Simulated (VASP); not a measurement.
# Cr: single point with PBE

Crystal: Cr.

```
Cr
1.0
     0.00000    1.81444    1.81444
     1.81444    0.00000    1.81444
     1.81444    1.81444    0.00000
Cr
1
Direct
  0.00000 0.00000 0.00000
```

```yaml
Program: VASP 6.6.1
Task: single point
Functional: PBE
Potentials_or_basis: VASP PAW PBE potentials, release 64 (Cr_pv)
Cutoff: 520 eV
k_mesh: 15 × 15 × 15
Occupations: fermi-dirac, width 0.136057 eV
Spin: no spin polarisation
```

```json
{"Pressure": "-0.9 GPa", "Band gap on the k mesh": "zero (band 6 reaches 12.72 eV, above the bottom of band 7 at 9.84 eV)"}
```

Levels at points of the mesh, in eV from the Fermi level:
```tsv
k point	band 3	band 4	band 5	band 6	band 7	band 8	band 9	band 10
(0.00, 0.00, 0.00)	-42.40	-7.51	-0.44	-0.44	-0.44	1.30	1.30	7.50
```

Wall time 20 s on 1 thread of Intel Xeon 8259CL (shared host), peak memory 0.13 GiB.

Caveat: the run has no spin polarisation. Spin polarisation is off, so any magnetic state and its effect on volume and gap are missing.
